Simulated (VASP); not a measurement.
Write the native input for VASP 6.6.1 that does the following.

* Task: relaxation of the atoms
* Functional: PBE
* Potentials or basis: VASP PAW PBE potentials, release 64 (Ta_pv)
* Cutoff: 520 eV
* k mesh: 10 × 10 × 1
* Occupations: fermi-dirac, width 0.05 eV
* Spin: no spin polarisation
* Dipole correction: no
* Further INCAR settings: ALGO = Normal; EDIFF = 1e-07; IBRION = 2; EDIFFG = -0.005; NSW = 80

The structure of Ta lies in POSCAR:

```
Ta
1.0
    2.7189800000      0.0000000000      0.0000000000
    0.0000000000      2.7189800000      0.0000000000
    0.0000000000      0.0000000000     28.4866400000
Ta
2
Direct
    1.0000000000      0.5000000000      0.3026400000
    0.5000000000      0.0000000000      0.2239200000
```

One way to write it, as run:

INCAR

```
SYSTEM = Ta
PREC = Accurate
ENCUT = 520
EDIFF = 1E-7
ISMEAR = -1
SIGMA = 0.05
LREAL = .FALSE.
LASPH = .TRUE.
NELM = 100
ALGO = Normal
ISIF = 2
LWAVE = .FALSE.
LCHARG = .FALSE.
GGA = PE
IBRION = 2
NSW = 80
EDIFFG = -0.005
```

KPOINTS

```
Automatic mesh
0
G
  10 10 1
  0 0 0
```

Potentials or basis: VASP PAW PBE potentials, release 64 (Ta_pv).

Launch:

```console
$ cat potpaw_PBE.64/Ta_pv/POTCAR > POTCAR
$ mpirun -np 1 vasp_std > vasp.out
```

It gave:

```yaml
Energy_gained_by_relaxing: 0.1 meV/atom
Ionic_steps: 3
Band_gap_on_the_k_mesh: zero (bands 11 and 12 overlap by 2.07 eV)
```

Caveat: spin-orbit coupling is left out, which moves the levels of the heavy elements.

Run time: 110 s on 1 thread of Intel(R) Xeon(R) Platinum 8259CL CPU @ 2.50GHz (Skylake/Cascade Lake), with other jobs on the host, peak memory 0.31 GiB.
